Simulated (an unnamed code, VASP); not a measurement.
# Zr2OsO6: VASP beside the unnamed code

File INCAR:

```
SYSTEM = Zr2OsO6
PREC = Accurate
ENCUT = 700
EDIFF = 1E-6
ISMEAR = 0
SIGMA = 0.1
LREAL = .FALSE.
LASPH = .TRUE.
NELM = 200
ALGO = Normal
ISIF = 2
LWAVE = .FALSE.
LCHARG = .TRUE.
ISPIN = 2
MAGMOM = 0 0 1 0 0 0 0 0 0
LORBIT = 11
LMAXMIX = 4
GGA = PE
LELF = .TRUE.
LVHAR = .TRUE.
NBANDS = 52
GGA_COMPAT = .FALSE.
```

File KPOINTS:

```
regular mesh
0
G
  4 4 4
  0 0 0
```

POSCAR

```
Zr2OsO6
1.0
    0.0000000000      3.8325602000      3.8325602000
    3.8325602000      0.0000000000      3.8325602000
    3.8325602000      3.8325602000      0.0000000000
Zr Os O
2 1 6
Direct
    0.2500000000      0.2500000000      0.2500000000
    0.7500000000      0.7500000000      0.7500000000
    0.0000000000      0.0000000000      0.0000000000
    0.7500000000      0.2500000000      0.2500000000
    0.2500000000      0.7500000000      0.7500000000
    0.2500000000      0.7500000000      0.2500000000
    0.7500000000      0.2500000000      0.7500000000
    0.2500000000      0.2500000000      0.7500000000
    0.7500000000      0.7500000000      0.2500000000
```

Input for the unnamed code:

```yaml
crystal:
  lattice:
    - [0.0, 3.8325602, 3.8325602]
    - [3.8325602, 0.0, 3.8325602]
    - [3.8325602, 3.8325602, 0.0]
  atoms:
    - { symbol: Zr, position: [0.25, 0.25, 0.25] }
    - { symbol: Zr, position: [0.75, 0.75, 0.75] }
    - { symbol: Os, position: [0.0, 0.0, 0.0], spin: 1.0 }
    - { symbol: O, position: [0.75, 0.25, 0.25] }
    - { symbol: O, position: [0.25, 0.75, 0.75] }
    - { symbol: O, position: [0.25, 0.75, 0.25] }
    - { symbol: O, position: [0.75, 0.25, 0.75] }
    - { symbol: O, position: [0.25, 0.25, 0.75] }
    - { symbol: O, position: [0.75, 0.75, 0.25] }
basis:
  ecutwfc: 420
kpoints:
  mp_grid: { grid: [4, 4, 4] }
hamiltonian:
  xc: pbe
scf:
  occupations: { method: gaussian, width: 0.1 }
  lower_state_search: "off"
output:
  forces: true
  stress: true
  eigenvalues: true
  populations: true
magnetization:
  spin_polarized: true
```

Change from the starting cell: ordered vacancies on the cation sites of perovskite (Fm-3m, No. 225).

Alike in both runs: task single point; functional PBE; k mesh 4 × 4 × 4; occupations gaussian, width 0.1 eV; collinear spin.

```csv
,VASP,unnamed code
version,VASP 6.6.1,unnamed code
potentials or method,"VASP PAW PBE potentials, release 64 (Zr_sv, Os_sv_GW, O)","scalar-relativistic, plane waves, PAW"
plane-wave cutoff (eV),700,420
valence electrons in the cell,76,76
```

|  | VASP | unnamed code | unnamed code less VASP |
| --- | --- | --- | --- |
| gap on the k mesh at the Fermi level (eV) | none | none | - |
| pressure (GPa) | -16.2 | -16.5 | -0.34 |
| net moment per atom (μB) | 0.03 | 0.02 | -0.003 |
| size of the moment on the site where the two differ most (μB) | 0.15 | 0.09 | -0.066 |

Site moments also hang on the region over which each program counts them. A gap of «none» marks a metal or a gap that the smearing closes. With one functional, cell and mesh, what is left measures potentials, basis and numerics.

Spin-orbit coupling is off throughout.

Run times:

- unnamed code: 22 s of wall time on 1 thread of an AMD EPYC (Zen 3), started by `dft run input.yaml --threads 1 --pin off --max-ram 2560MiB --backend cpu --events-out ev --progress --plain --runs-dir out`.

Each run was timed once on a shared host, so it is rough. A run may also have computed things that aren't shown. The unnamed code was a development build. These times show the scale of the cost.
